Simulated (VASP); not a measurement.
Input of a VASP 6.6.1 run:

The input INCAR:

```
SYSTEM = PaSi3
PREC = Accurate
ENCUT = 520
EDIFF = 1E-7
ISMEAR = 0
SIGMA = 0.05
LREAL = .FALSE.
LASPH = .TRUE.
NELM = 150
ALGO = Normal
ISIF = 2
LWAVE = .FALSE.
LCHARG = .FALSE.
ISPIN = 2
MAGMOM = 0.05 0 0 0
LORBIT = 11
LMAXMIX = 6
GGA = CA
NBANDS = 24
```

Contents of KPOINTS:

```
regular mesh
0
G
  8 8 8
  0 0 0
```

File POSCAR:

```
PaSi3
1.0
    4.1108062612      0.0000000000      0.0000000000
    0.0000000000      4.1108062612      0.0000000000
    0.0000000000      0.0000000000      4.1108062612
Pa Si
1 3
Direct
    0.0000000000      0.0000000000      0.0000000000
    0.0000000000      0.5000000000      0.5000000000
    0.5000000000      0.5000000000      0.0000000000
    0.5000000000      0.0000000000      0.5000000000
```

Potentials or basis: VASP PAW LDA potentials, release 64 (Pa, Si).

Run with:

```sh
$ cat potpaw_LDA.64/Pa/POTCAR potpaw_LDA.64/Si/POTCAR > POTCAR
$ mpirun -np 1 vasp_std > vasp.out
```

Problem. Predict the pressure.

Solution. -4.7 GPa.

Problem. Estimate the net moment.

Solution. 0.00 μB per cell.

Caveat: the cell stands under tension.

Cost: the LDA single point behind this (4 atoms in its input) took 57 s on one MPI rank of Intel Xeon 6975P-C (Granite Rapids). The host was shared, so the time is rough.
